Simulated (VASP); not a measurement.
# BAs (P6_3/mmc) in VASP: single point with HSE06

Aim: the single point of BAs with HSE06.

Everything below comes from runs of VASP 6.6.1. Logs are shortened: lines on timing, memory, paths and dates and some standing lists are left out, and cuts for length are marked.

## 1. The cell of the first run

It takes space group P6_3/mmc (No. 194, hexagonal). Conventional cell: a = 3.255 Å, b = 3.255 Å, c = 5.421 Å, α = 90.00°, β = 90.00°, γ = 120.00°. Within 3.1 Å of B (site symmetry -3m) lie 6 As at 2.32 Å and 2 B at 2.71 Å. As (site symmetry -6m2) has 6 B at 2.32 Å within 3.1 Å.

## 2. Single point, HSE06

Contents of POSCAR:

```
BAs
1.0
    3.2550128178      0.0000000000      0.0000000000
   -1.6275064089      2.8189237899      0.0000000000
    0.0000000000      0.0000000000      5.4210204989
B As
2 2
Direct
    0.0000000000      0.0000000000      0.0000000000
    0.0000000000      0.0000000000      0.5000000000
    0.3333333333      0.6666666667      0.2500000000
    0.6666666667      0.3333333333      0.7500000000
```

Contents of INCAR.step1:

```
SYSTEM = BAs
PREC = Accurate ; ENCUT = 520
EDIFF = 1E-5 ; ISMEAR = -1
SIGMA = 0.02 ; LREAL = .False.
LASPH = .True. ; NELM = 100
ALGO = Normal ; ISIF = 2
LWAVE = .True. ; LCHARG = .False.
NBANDS = 16 ; GGA = PE
```

Contents of INCAR.step2:

```
SYSTEM = BAs
PREC = Accurate ; ENCUT = 520
EDIFF = 1E-6 ; ISMEAR = -1
SIGMA = 0.02 ; LREAL = .False.
LASPH = .True. ; NELM = 100
ALGO = Normal ; ISIF = 2
LWAVE = .False. ; LCHARG = .False.
GGA = PE ; LHFCALC = .True.
HFSCREEN = 0.2079 ; PRECFOCK = Normal
NBANDS = 16 ; ISTART = 1
```

Contents of KPOINTS:

```
Automatic mesh
0
Gamma
  6 6 4
  0 0 0
```

Potentials or basis: VASP PAW PBE potentials, release 64 (B, As).

Started as:

```
$ cat potpaw_PBE.64/B/POTCAR potpaw_PBE.64/As/POTCAR > POTCAR
$ cp INCAR.step1 INCAR
$ mpirun -np 1 vasp_std > vasp.out
$ cp INCAR.step2 INCAR
$ mpirun -np 1 vasp_std > vasp.out
```

OUTCAR:

```text
SYSTEM = BAs
   PREC = Accurate
   ENCUT = 520
   EDIFF = 1E-6
   ISMEAR = -1
   LREAL = .False.
   LASPH = .True.
   NELM = 100
   ISIF = 2
   GGA = PE
   LHFCALC = .True.
   HFSCREEN = 0.2079
   PRECFOCK = Normal
   ISTART = 1

 ion  position               nearest neighbor table
   1  0.000  0.000  0.000-   3 2.32   4 2.32   4 2.32   3 2.32   4 2.32   3 2.32
   2  0.000  0.000  0.500-   3 2.32   4 2.32   4 2.32   3 2.32   4 2.32   3 2.32
   3  0.333  0.667  0.250-   1 2.32   2 2.32   1 2.32   2 2.32   1 2.32   2 2.32
   4  0.667  0.333  0.750-   1 2.32   2 2.32   1 2.32   2 2.32   1 2.32   2 2.32

  LATTYP: Found a hexagonal cell.
 ALAT       =     3.2550128178
 C/A-ratio  =     1.6654375274

  Lattice vectors:

 A1 = (   3.2550128178,   0.0000000000,   0.0000000000)
 A2 = (  -1.6275064089,   2.8189237899,   0.0000000000)
 A3 = (   0.0000000000,   0.0000000000,   5.4210204989)

Analysis of symmetry for initial positions (statically):
=====================================================================
 Subroutine PRICEL returns:
 Original cell was already a primitive cell.

 Routine SETGRP: Setting up the symmetry group for a
 hexagonal supercell.

 Subroutine GETGRP returns: Found 24 space group operations
 (whereof 12 operations were pure point group operations)
 out of a pool of 24 trial point group operations.

The static configuration has the point symmetry D_3d.
 The point group associated with its full space group is D_6h.

Analysis of symmetry for dynamics (positions and initial velocities):
=====================================================================
 Subroutine PRICEL returns:
 Original cell was already a primitive cell.

 Routine SETGRP: Setting up the symmetry group for a
 hexagonal supercell.

 Subroutine GETGRP returns: Found 24 space group operations
 (whereof 12 operations were pure point group operations)
 out of a pool of 24 trial point group operations.

The dynamic configuration has the point symmetry D_3d.
 The point group associated with its full space group is D_6h.

 Subroutine INISYM returns: Found 24 space group operations
 (whereof 12 operations are pure point group operations),
 and found     1 'primitive' translations

----------------------------------------------------------------------------------------

                                     Primitive cell

  volume of cell :      49.7413

  direct lattice vectors                    reciprocal lattice vectors
     3.255012818  0.000000000  0.000000000     0.307218452  0.177372656  0.000000000
    -1.627506409  2.818923790  0.000000000     0.000000000  0.354745312  0.000000000
     0.000000000  0.000000000  5.421020499     0.000000000  0.000000000  0.184467113

  length of vectors
     3.255012818  3.255012818  5.421020499     0.354745312  0.354745312  0.184467113

  position of ions in fractional coordinates (direct lattice)
     0.000000000  0.000000000  0.000000000
     0.000000000  0.000000000  0.500000000
     0.333333333  0.666666667  0.250000000
     0.666666667  0.333333333  0.750000000

  ion indices of the primitive-cell ions
   primitive index   ion index
                 1           1
                 2           2
                 3           3
                 4           4

----------------------------------------------------------------------------------------

 KPOINTS: Automatic mesh

Automatic generation of k-mesh.
 Grid dimensions read from file:
 generate k-points for:    6    6    4

 Generating k-lattice:

  Cartesian coordinates                     Fractional coordinates (reciprocal lattice)
     0.051203075  0.029562109  0.000000000     0.166666667 -0.000000000  0.000000000
     0.000000000  0.059124219  0.000000000     0.000000000  0.166666667  0.000000000
     0.000000000  0.000000000  0.046116778     0.000000000  0.000000000  0.250000000

  Length of vectors
     0.059124219  0.059124219  0.046116778

  Shift w.r.t. Gamma in fractional coordinates (k-lattice)
     0.000000000  0.000000000  0.000000000

 Subroutine IBZKPT returns following result:
 ===========================================

 Found     21 irreducible k-points:

 Following reciprocal coordinates:
            Coordinates               Weight
  0.000000  0.000000  0.000000      1.000000
  0.166667  0.000000  0.000000      6.000000
  0.333333  0.000000  0.000000      6.000000
  0.500000  0.000000  0.000000      3.000000
  0.166667  0.166667  0.000000      6.000000
  0.333333  0.166667  0.000000     12.000000
[... 13 lines left out ...]
  0.333333  0.166667  0.500000     12.000000
  0.333333  0.333333  0.500000      2.000000
   k-points           NKPTS =     21   k-points in BZ     NKDIM =    144   number of bands    NBANDS=     16
   number of dos      NEDOS =    301   number of ions     NIONS =      4
   total plane-waves  NPLWV =  23040
   dimension x,y,z NGX =    24 NGY =   24 NGZ =   40
   dimension x,y,z NGXF=    48 NGYF=   48 NGZF=   80
   ions per type =               2   2
   NGX,Y,Z   is equivalent  to a cutoff of  12.26, 12.26, 12.27 a.u.
   NGXF,Y,Z  is equivalent  to a cutoff of  24.52, 24.52, 24.53 a.u.
 SYSTEM =  BAs
   PREC   = accura    normal or accurate (medium, high low for compatibility)
   ISTART =      1    job   : 0-new  1-cont  2-samecut
   ICHARG =      0    charge: 1-file 2-atom 10-const
   ISPIN  =      1    spin polarized calculation?
   LNONCOLLINEAR =      F non collinear calculations
   LSORBIT =      F    spin-orbit coupling
   LASPH  =      T    aspherical Exc in radial PAW
   ENCUT  =  520.0 eV  38.22 Ry    6.18 a.u.   6.05  6.05 10.08*2*pi/ulx,y,z
   NELM   =    100;   NELMIN=  2; NELMDL=  0     # of ELM steps
   EDIFF  = 0.1E-05   stopping-criterion for ELM
   LREAL  =      F    real-space projection
   EDIFFG = 0.1E-04   stopping-criterion for IOM
   NSW    =      0    number of steps for IOM
   IBRION =     -1    ionic relax: 0-MD 1-quasi-New 2-CG
   NFREE  =      0    steps in history (QN), initial steepest desc. (CG)
   ISIF   =      2    stress and relaxation
   ISYM   =      3    0-nonsym 1-usesym 2-fastsym
   POTIM  = 0.5000    time-step for ionic-motion
   TEBEG  =    0.0;   TEEND  =   0.0 temperature during run
   PSTRESS=    0.0 pullay stress
   NELECT =      16.0000    total number of electrons
   NUPDOWN=      -1.0000    fix difference up-down
   EMIN   =  10.00;   EMAX   =-10.00  energy-range for DOS
   EFERMI =   0.00;   METHOD = LEGACY
   ISMEAR =    -1;   SIGMA  =   0.02  broadening in eV -4-tet -1-fermi 0-gaus
   EFERMI_NEDOS =   21; number of points for ismear=-14 and -15
   IALGO  =     38    algorithm
   IMIX   =      1    mixing-type and parameters
     AMIX     =   0.40;   BMIX     =  1.00
     AMIX_MAG =   1.60;   BMIX_MAG =  1.00
  volume/ion in A,a.u.               =      12.44        83.92
  Fermi-wavevector in a.u.,A,eV,Ry     =   1.121698  2.119701 17.118926  1.258206
  Thomas-Fermi vector in A             =   2.258353
   LORBIT       =      0    0 simple, 1 ext, 2 COOP (PROOUT), +10 PAW based schemes
   GGA     = PE    functional components
   LHFCALC =     T    Hartree Fock is set to
   PRECFOCK=normal    Normal, Fast or Accurate (Low or Medium for compatibility)
   ENCUT4O =  -1.0   cutoff for four orbital integrals eV
   NKREDX  =     1    reduce k-point grid by
   NKREDY  =     1    reduce k-point grid by
   NKREDZ  =     1    reduce k-point grid by
   AEXX    =    0.2500 exact exchange contribution
   HFSCREEN=    0.2079 screening length (either q_TF or 0.3 A-1)
   HFSCREENC=   0.2079 screening length for correlation (either q_TF or 0.3 A-1)
   ENCUTFOCK=  -1.0 apply spherical cutoff to Coloumb kernel
   IVDW    =     0    specifies the selected vdW correction
   LEPSILON=     F    determine dielectric tensor
   LRPA    =     F    only Hartree local field effects (RPA)
 non-spin polarized calculation
  energy-cutoff  :      520.00
  volume of cell :       49.74
 maximum number of plane-waves:      1362
  NGX = 20; NGY = 20; NGZ = 32

 number of electron      15.9999999 magnetization

 Free energy of the ion-electron system (eV)
  ---------------------------------------------------
  ext. energy  EPLUGINS =         0.00000000
  ---------------------------------------------------
  free energy    TOTEN  =       -21.90873056 eV

  energy without entropy =      -21.90756908  energy(sigma->0) =      -21.90814982

 E-fermi :   7.2075     XC(G=0):  -9.3504

 val. band max:        7.0884229573   @ k =   0.3333   0.3333   0.5000
 cond. band min:       7.2144770754   @ k =   0.0000   0.0000   0.5000
 fundamental gap:      0.1260541180
 Fermi energy:         7.2074571568

 k-point     1 :       0.0000    0.0000    0.0000
  band No.  band energies     occupation
      1     -10.6685      2.00000
      2      -6.6925      2.00000
      3      -3.9868      2.00000
      4       6.2356      2.00000
      5       6.2356      2.00000
      6       7.3191      0.00749
[... 8 lines left out ...]
     15      15.3615      0.00000
     16      15.9310      0.00000

 k-point     2 :       0.1667    0.0000    0.0000
  band No.  band energies     occupation
      1     -10.1482      2.00000
      2      -6.2148      2.00000
      3      -3.4653      2.00000
      4       2.8401      2.00000
      5       4.8616      2.00000
      6       6.0041      2.00000
[... 8 lines left out ...]
     15      14.4552      0.00000
     16      16.4590      0.00000

 k-point     3 :       0.3333    0.0000    0.0000
  band No.  band energies     occupation
      1      -8.6127      2.00000
      2      -5.0874      2.00000
      3      -1.9101      2.00000
      4      -1.1507      2.00000
      5       2.2229      2.00000
      6       3.4107      2.00000
[... 8 lines left out ...]
     15      16.7915      0.00000
     16      19.0574      0.00000

 k-point     4 :       0.5000    0.0000    0.0000
  band No.  band energies     occupation
      1      -6.4970      2.00000
      2      -5.9425      2.00000
      3      -1.4131      2.00000
      4      -0.6470      2.00000
      5       0.5567      2.00000
      6       0.7238      2.00000
[... 8 lines left out ...]
     15      18.1781      0.00000
     16      18.3829      0.00000

 k-point     5 :       0.1667    0.1667    0.0000
  band No.  band energies     occupation
      1      -9.1181      2.00000
      2      -5.3546      2.00000
      3      -2.4262      2.00000
      4       0.4465      2.00000
      5       1.4441      2.00000
      6       5.4895      2.00000
[... 8 lines left out ...]
     15      14.6844      0.00000
     16      17.3554      0.00000

 k-point     6 :       0.3333    0.1667    0.0000
  band No.  band energies     occupation
      1      -7.1407      2.00000
      2      -4.8249      2.00000
      3      -2.0753      2.00000
      4      -0.3682      2.00000
      5      -0.0476      2.00000
      6       2.5363      2.00000
[... 8 lines left out ...]
     15      17.0866      0.00000
     16      17.9920      0.00000
[... 210 lines left out ...]
 k-point    18 :       0.5000    0.0000    0.5000
  band No.  band energies     occupation
      1      -5.8286      2.00000
      2      -5.8286      2.00000
      3      -3.1222      2.00000
      4      -3.1222      2.00000
      5       4.3058      2.00000
      6       4.3058      2.00000
[... 8 lines left out ...]
     15      16.4084      0.00000
     16      16.4084      0.00000

 k-point    19 :       0.1667    0.1667    0.5000
  band No.  band energies     occupation
      1      -7.8984      2.00000
      2      -7.8984      2.00000
      3       0.9445      2.00000
      4       0.9445      2.00000
      5       2.4125      2.00000
      6       2.4125      2.00000
[... 8 lines left out ...]
     15      16.1160      0.00000
     16      16.1160      0.00000

 k-point    20 :       0.3333    0.1667    0.5000
  band No.  band energies     occupation
      1      -6.0925      2.00000
      2      -6.0925      2.00000
      3      -2.0400      2.00000
      4      -2.0400      2.00000
      5       1.5285      2.00000
      6       1.5285      2.00000
[... 8 lines left out ...]
     15      17.3677      0.00000
     16      17.3677      0.00000

 k-point    21 :       0.3333    0.3333    0.5000
  band No.  band energies     occupation
      1      -4.9542      2.00000
      2      -4.9542      2.00000
      3      -2.4882      2.00000
      4      -2.4882      2.00000
      5      -0.5252      2.00000
      6      -0.5252      2.00000
[... 8 lines left out ...]
     15      17.0265      0.00000
     16      17.0265      0.00000

------------------------ aborting loop because EDIFF is reached ----------------------------------------

  FORCE on cell =-STRESS in cart. coord.  units (eV):
  Direction    XX          YY          ZZ          XY          YZ          ZX
  --------------------------------------------------------------------------------------
  -------------------------------------------------------------------------------------
  Total       -1.1180133     -1.1180133     -0.0787982      0.0000000      0.0000000     -0.0000000
  in kB      -36.0114379    -36.0114380     -2.5381065      0.0000000      0.0000000     -0.0000000
  external PRESSURE =     -24.8536608 kB  Pullay stress =       0.0000000 kB

 VOLUME and BASIS-vectors are now :
 -----------------------------------------------------------------------------
  energy-cutoff  :      520.00
  volume of cell :       49.74
      direct lattice vectors                 reciprocal lattice vectors
     3.255012818  0.000000000  0.000000000     0.307218452  0.177372656  0.000000000
    -1.627506409  2.818923790  0.000000000     0.000000000  0.354745312  0.000000000
     0.000000000  0.000000000  5.421020499     0.000000000  0.000000000  0.184467113

 POSITION                                       TOTAL-FORCE (eV/Angst)
 -----------------------------------------------------------------------------------
      0.00000      0.00000      0.00000         0.000000     -0.000000     -0.000000
      0.00000      0.00000      2.71051         0.000000     -0.000000     -0.000000
     -0.00000      1.87928      1.35526         0.000000      0.000000      0.000000
      1.62751      0.93964      4.06577        -0.000000     -0.000000     -0.000000
 -----------------------------------------------------------------------------------
    total drift:                                0.000000     -0.000000     -0.000001

  FREE ENERGIE OF THE ION-ELECTRON SYSTEM (eV)
  ---------------------------------------------------
  free  energy   TOTEN  =       -21.9087305647 eV

  energy  without entropy=      -21.9075690762  energy(sigma->0) =      -21.90814982
```

Run time: 81 min. Hardware: 1 thread of Intel Xeon 8259CL, shared host; peak memory 0.29 GiB.

What came out:

- Free energy: -21.9087 eV
- Pressure: -2.5 GPa
- Band gap on the k mesh: zero (bands 8 and 9 overlap by 6.43 eV)

Stress tensor (GPa, compression positive):
```
-3.60  0.00  0.00
 0.00 -3.60  0.00
 0.00  0.00 -0.25
```

Caveat: the k points lie up to 0.37 Å⁻¹ apart, too coarse for converged energies and pressures of a metal; the PAW data sets were made with another functional, which shifts forces and pressure a little.

The gap in the log of VASP goes by the Fermi energy; the results here count the filled bands.